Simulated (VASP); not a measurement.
# TiSi2 (Cmcm) in VASP: single point with PBE

Aim: the single point of TiSi2 with PBE.

Program: VASP 6.6.1. These are calculated values, not measurements. Logs are shortened: lines on timing, memory, paths and dates and some standing lists are left out, and cuts for length are marked.

**1. The cell of the first run**

Symmetry: Cmcm, No. 63, orthorhombic system. The conventional cell has a = 3.596 Å, b = 13.746 Å, c = 3.483 Å, α = 90.00°, β = 90.00°, γ = 90.00°. Ti (site symmetry m2m) has 10 Si at 2.58 to 2.87 Å and 6 Ti at 3.33 to 3.60 Å within 3.6 Å. Si (site symmetry m2m) has 6 Si at 2.38 to 3.18 Å and 6 Ti at 2.58 to 2.87 Å within 3.2 Å. Within 3.3 Å of Si (site symmetry m2m) lie 8 Si at 2.50 to 3.18 Å and 4 Ti at 2.66 to 2.70 Å.

**2. Single point, PBE**

The input, INCAR:

```
SYSTEM = TiSi2
PREC = Accurate
ENCUT = 520
EDIFF = 1E-6
ISMEAR = 0
SIGMA = 0.15
LREAL = .FALSE.
LASPH = .TRUE.
NELM = 100
ALGO = Normal
ISIF = 2
LWAVE = .FALSE.
LCHARG = .FALSE.
GGA = PE
NBANDS = 29
```

The input, KPOINTS:

```
Automatic mesh
0
G
  16 16 14
  0 0 0
```

The input, POSCAR:

```
TiSi2
1.0
    1.7981056316     -6.8732358291      0.0000000000
    1.7981056316      6.8732358291      0.0000000000
    0.0000000000      0.0000000000      3.4831283263
Ti Si
2 4
Direct
    0.8968189481      0.1031810519      0.7500000000
    0.1031810519      0.8968189481      0.2500000000
    0.5591475244      0.4408524756      0.7500000000
    0.4408524756      0.5591475244      0.2500000000
    0.2498281362      0.7501718638      0.7500000000
    0.7501718638      0.2498281362      0.2500000000
```

Potentials or basis: VASP PAW PBE potentials, release 64 (Ti_sv, Si).

Started as:

```sh
$ cat potpaw_PBE.64/Ti_sv/POTCAR potpaw_PBE.64/Si/POTCAR > POTCAR
$ mpirun -np 1 vasp_std > vasp.out
```

OUTCAR:

```text
SYSTEM = TiSi2
   PREC = Accurate
   ENCUT = 520
   EDIFF = 1E-6
   ISMEAR = 0
   LREAL = .FALSE.
   LASPH = .TRUE.
   NELM = 100
   ISIF = 2
   GGA = PE

 ion  position               nearest neighbor table
   1  0.897  0.103  0.750-   4 2.58   4 2.58   4 2.58   4 2.58   6 2.66   6 2.66   5 2.70   5 2.70
                             3 2.87   3 2.87
   2  0.103  0.897  0.250-   3 2.58   3 2.58   3 2.58   3 2.58   5 2.66   5 2.66   6 2.70   6 2.70
                             4 2.87   4 2.87
   3  0.559  0.441  0.750-   4 2.38   4 2.38   2 2.58   2 2.58   2 2.58   2 2.58   1 2.87   1 2.87

   4  0.441  0.559  0.250-   3 2.38   3 2.38   1 2.58   1 2.58   1 2.58   1 2.58   2 2.87   2 2.87

   5  0.250  0.750  0.750-   6 2.50   6 2.50   6 2.50   6 2.50   2 2.66   2 2.66   1 2.70   1 2.70

   6  0.750  0.250  0.250-   5 2.50   5 2.50   5 2.50   5 2.50   1 2.66   1 2.66   2 2.70   2 2.70

  LATTYP: Found a base centered orthorhombic cell.
 ALAT       =     3.5962112632
 B/A-ratio  =     3.8224872379
 C/A-ratio  =     0.9685549795

  Lattice vectors:

 A1 = (   1.7981056316,  -6.8732358291,   0.0000000000)
 A2 = (   1.7981056316,   6.8732358291,   0.0000000000)
 A3 = (   0.0000000000,   0.0000000000,   3.4831283263)

Analysis of symmetry for initial positions (statically):
=====================================================================
 Subroutine PRICEL returns:
 Original cell was already a primitive cell.

 Routine SETGRP: Setting up the symmetry group for a
 base centered orthorhombic supercell.

 Subroutine GETGRP returns: Found  8 space group operations
 (whereof  4 operations were pure point group operations)
 out of a pool of  8 trial point group operations.

The static configuration has the point symmetry C_2h.
 The point group associated with its full space group is D_2h.

Analysis of symmetry for dynamics (positions and initial velocities):
=====================================================================
 Subroutine PRICEL returns:
 Original cell was already a primitive cell.

 Routine SETGRP: Setting up the symmetry group for a
 base centered orthorhombic supercell.

 Subroutine GETGRP returns: Found  8 space group operations
 (whereof  4 operations were pure point group operations)
 out of a pool of  8 trial point group operations.

The dynamic configuration has the point symmetry C_2h.
 The point group associated with its full space group is D_2h.

 Subroutine INISYM returns: Found  8 space group operations
 (whereof  4 operations are pure point group operations),
 and found     1 'primitive' translations

----------------------------------------------------------------------------------------

                                     Primitive cell

  volume of cell :      86.0946

  direct lattice vectors                    reciprocal lattice vectors
     1.798105632 -6.873235829  0.000000000     0.278070427 -0.072745940  0.000000000
     1.798105632  6.873235829  0.000000000     0.278070427  0.072745940  0.000000000
     0.000000000  0.000000000  3.483128326     0.000000000  0.000000000  0.287098237

  length of vectors
     7.104544646  7.104544646  3.483128326     0.287428485  0.287428485  0.287098237

  position of ions in fractional coordinates (direct lattice)
     0.896818948  0.103181052  0.750000000
     0.103181052  0.896818948  0.250000000
     0.559147524  0.440852476  0.750000000
     0.440852476  0.559147524  0.250000000
     0.249828136  0.750171864  0.750000000
     0.750171864  0.249828136  0.250000000

  ion indices of the primitive-cell ions
   primitive index   ion index
                 1           1
                 2           2
                 3           3
                 4           4
                 5           5
                 6           6

----------------------------------------------------------------------------------------

 KPOINTS: Automatic mesh

Automatic generation of k-mesh.
 Grid dimensions read from file:
 generate k-points for:   16   16   14

 Generating k-lattice:

  Cartesian coordinates                     Fractional coordinates (reciprocal lattice)
     0.017379402 -0.004546621  0.000000000     0.062500000  0.000000000  0.000000000
     0.017379402  0.004546621  0.000000000     0.000000000  0.062500000  0.000000000
     0.000000000  0.000000000  0.020507017     0.000000000  0.000000000  0.071428571

  Length of vectors
     0.017964280  0.017964280  0.020507017

  Shift w.r.t. Gamma in fractional coordinates (k-lattice)
     0.000000000  0.000000000  0.000000000

 Subroutine IBZKPT returns following result:
 ===========================================

 Found    584 irreducible k-points:

 Following reciprocal coordinates:
            Coordinates               Weight
  0.000000  0.000000  0.000000      1.000000
  0.062500  0.000000  0.000000      4.000000
  0.125000  0.000000  0.000000      4.000000
  0.187500 -0.000000  0.000000      4.000000
  0.250000  0.000000  0.000000      4.000000
  0.312500 -0.000000  0.000000      4.000000
[... 16 lines left out ...]
 -0.125000  0.062500  0.000000      4.000000
 -0.062500  0.062500  0.000000      2.000000
 [... further k-points ...]
   k-points           NKPTS =    584   k-points in BZ     NKDIM =    584   number of bands    NBANDS=     29
   number of dos      NEDOS =    301   number of ions     NIONS =      6
   total plane-waves  NPLWV =  81648
   dimension x,y,z NGX =    54 NGY =   54 NGZ =   28
   dimension x,y,z NGXF=   108 NGYF=  108 NGZF=   56
   ions per type =               2   4
   NGX,Y,Z   is equivalent  to a cutoff of  12.64, 12.64, 13.36 a.u.
   NGXF,Y,Z  is equivalent  to a cutoff of  25.27, 25.27, 26.73 a.u.
 SYSTEM =  TiSi2
   PREC   = accura    normal or accurate (medium, high low for compatibility)
   ISTART =      0    job   : 0-new  1-cont  2-samecut
   ICHARG =      2    charge: 1-file 2-atom 10-const
   ISPIN  =      1    spin polarized calculation?
   LNONCOLLINEAR =      F non collinear calculations
   LSORBIT =      F    spin-orbit coupling
   LASPH  =      T    aspherical Exc in radial PAW
   ENCUT  =  520.0 eV  38.22 Ry    6.18 a.u.  13.21 13.21  6.48*2*pi/ulx,y,z
   NELM   =    100;   NELMIN=  2; NELMDL= -5     # of ELM steps
   EDIFF  = 0.1E-05   stopping-criterion for ELM
   LREAL  =      F    real-space projection
[... 7 lines left out ...]
   TEBEG  =    0.0;   TEEND  =   0.0 temperature during run
   PSTRESS=    0.0 pullay stress
   NELECT =      40.0000    total number of electrons
   NUPDOWN=      -1.0000    fix difference up-down
   EMIN   =  10.00;   EMAX   =-10.00  energy-range for DOS
   EFERMI =   0.00;   METHOD = LEGACY
   ISMEAR =     0;   SIGMA  =   0.15  broadening in eV -4-tet -1-fermi 0-gaus
   EFERMI_NEDOS =   21; number of points for ismear=-14 and -15
   IALGO  =     38    algorithm
   IMIX   =      4    mixing-type and parameters
     AMIX     =   0.40;   BMIX     =  1.00
     AMIX_MAG =   1.60;   BMIX_MAG =  1.00
  volume/ion in A,a.u.               =      14.35        96.83
  Fermi-wavevector in a.u.,A,eV,Ry     =   1.267952  2.396082 21.874122  1.607703
  Thomas-Fermi vector in A             =   2.401073
   LORBIT       =      0    0 simple, 1 ext, 2 COOP (PROOUT), +10 PAW based schemes
   GGA     = PE    functional components
   LHFCALC =     F    Hartree Fock is set to
   AEXX    =    0.0000 exact exchange contribution
   IVDW    =     0    specifies the selected vdW correction
   LEPSILON=     F    determine dielectric tensor
   LRPA    =     F    only Hartree local field effects (RPA)
 non-spin polarized calculation
 Gauss-broadening in eV      SIGMA  =   0.15
  energy-cutoff  :      520.00
  volume of cell :       86.09
 maximum number of plane-waves:      2351
 NGX is ok and might be reduce to    54

 number of electron      39.9999996 magnetization

 Free energy of the ion-electron system (eV)
  ---------------------------------------------------
  ext. energy  EPLUGINS =         0.00000000
  ---------------------------------------------------
  free energy    TOTEN  =       -40.69716862 eV

  energy without entropy =      -40.67948106  energy(sigma->0) =      -40.68832484

 E-fermi :  10.4086     XC(G=0): -11.5853

 val. band max:       10.3991644049   @ k =   0.3125   0.2500   0.0714
 cond. band min:      10.4089745703   @ k =  -0.3750   0.2500   0.0714
 fundamental gap:      0.0098101654
 Fermi energy:        10.4085529117

 k-point     1 :       0.0000    0.0000    0.0000
  band No.  band energies     occupation
      1     -46.4792      2.00000
      2     -46.4708      2.00000
      3     -22.8319      2.00000
      4     -22.8118      2.00000
      5     -22.7998      2.00000
      6     -22.7495      2.00000
[... 21 lines left out ...]
     28      13.3183      0.00000
     29      13.5206      0.00000

 k-point     2 :       0.0625    0.0000    0.0000
  band No.  band energies     occupation
      1     -46.4791      2.00000
      2     -46.4707      2.00000
      3     -22.8315      2.00000
      4     -22.8142      2.00000
      5     -22.8020      2.00000
      6     -22.7494      2.00000
[... 21 lines left out ...]
     28      13.4202      0.00000
     29      13.6374      0.00000

 k-point     3 :       0.1250    0.0000    0.0000
  band No.  band energies     occupation
      1     -46.4787      2.00000
      2     -46.4703      2.00000
      3     -22.8303      2.00000
      4     -22.8210      2.00000
      5     -22.8082      2.00000
      6     -22.7490      2.00000
[... 21 lines left out ...]
     28      13.3901      0.00000
     29      13.4702      0.00000

 k-point     4 :       0.1875   -0.0000    0.0000
  band No.  band energies     occupation
      1     -46.4782      2.00000
      2     -46.4698      2.00000
      3     -22.8319      2.00000
      4     -22.8279      2.00000
      5     -22.8176      2.00000
      6     -22.7485      2.00000
[... 597 lines left out ...]
     28      13.3710      0.00000
     29      13.4720      0.00000

 k-point    23 :      -0.1250    0.0625    0.0000
  band No.  band energies     occupation
      1     -46.4791      2.00000
      2     -46.4707      2.00000
      3     -22.8311      2.00000
      4     -22.8142      2.00000
      5     -22.8020      2.00000
      6     -22.7498      2.00000
[... 21 lines left out ...]
     28      13.2444      0.00000
     29      13.7860      0.00000

 k-point    24 :      -0.0625    0.0625    0.0000
  band No.  band energies     occupation
      1     -46.4792      2.00000
      2     -46.4708      2.00000
      3     -22.8317      2.00000
      4     -22.8118      2.00000
      5     -22.7998      2.00000
      6     -22.7497      2.00000
[... 21 lines left out ...]
     28      13.1886      0.00000
     29      13.6731      0.00000

 [... further k-points ...]

------------------------ aborting loop because EDIFF is reached ----------------------------------------

  FORCE on cell =-STRESS in cart. coord.  units (eV):
  Direction    XX          YY          ZZ          XY          YZ          ZX
  --------------------------------------------------------------------------------------
  -------------------------------------------------------------------------------------
  Total       -0.8937222     -1.0165078      3.3799075      0.0000000     -0.0000000      0.0000000
  in kB      -16.6317212    -18.9167009     62.8983828      0.0000000     -0.0000000      0.0000000
  external PRESSURE =       9.1166536 kB  Pullay stress =       0.0000000 kB

 VOLUME and BASIS-vectors are now :
 -----------------------------------------------------------------------------
  energy-cutoff  :      520.00
  volume of cell :       86.09
      direct lattice vectors                 reciprocal lattice vectors
     1.798105632 -6.873235829  0.000000000     0.278070427 -0.072745940  0.000000000
     1.798105632  6.873235829  0.000000000     0.278070427  0.072745940  0.000000000
     0.000000000  0.000000000  3.483128326     0.000000000  0.000000000  0.287098237

 POSITION                                       TOTAL-FORCE (eV/Angst)
 -----------------------------------------------------------------------------------
      1.79811     -5.45486      2.61235         0.000000      0.114631     -0.000000
      1.79811      5.45486      0.87078         0.000000     -0.114631     -0.000000
      1.79811     -0.81307      2.61235         0.000000     -0.046831      0.000000
      1.79811      0.81307      0.87078         0.000000      0.046831      0.000000
      1.79811      3.43898      2.61235         0.000000     -0.082249      0.000000
      1.79811     -3.43898      0.87078         0.000000      0.082249      0.000000
 -----------------------------------------------------------------------------------
    total drift:                                0.000000     -0.000000      0.000000

  FREE ENERGIE OF THE ION-ELECTRON SYSTEM (eV)
  ---------------------------------------------------
  free  energy   TOTEN  =       -40.6971686239 eV

  energy  without entropy=      -40.6794810608  energy(sigma->0) =      -40.68832484
```

Run time: 19 min. Hardware: 1 thread of Intel Xeon 6975P-C (Granite Rapids), shared host; peak memory 1.2 GiB.

What came out:

```
Free energy            : -40.6972 eV
Pressure               : 0.9 GPa
Largest force          : 0.115 eV/Å
Band gap on the k mesh : zero (bands 20 and 21 overlap by 0.86 eV)
```

Forces in eV/Å, atoms in the order of the input:
```
Ti   0.000  0.115  0.000
Ti   0.000 -0.115  0.000
Si   0.000 -0.047  0.000
Si   0.000  0.047  0.000
Si   0.000 -0.082  0.000
Si   0.000  0.082  0.000
```

Caveat: the stress differs along the axes, from -2 to 6 GPa.
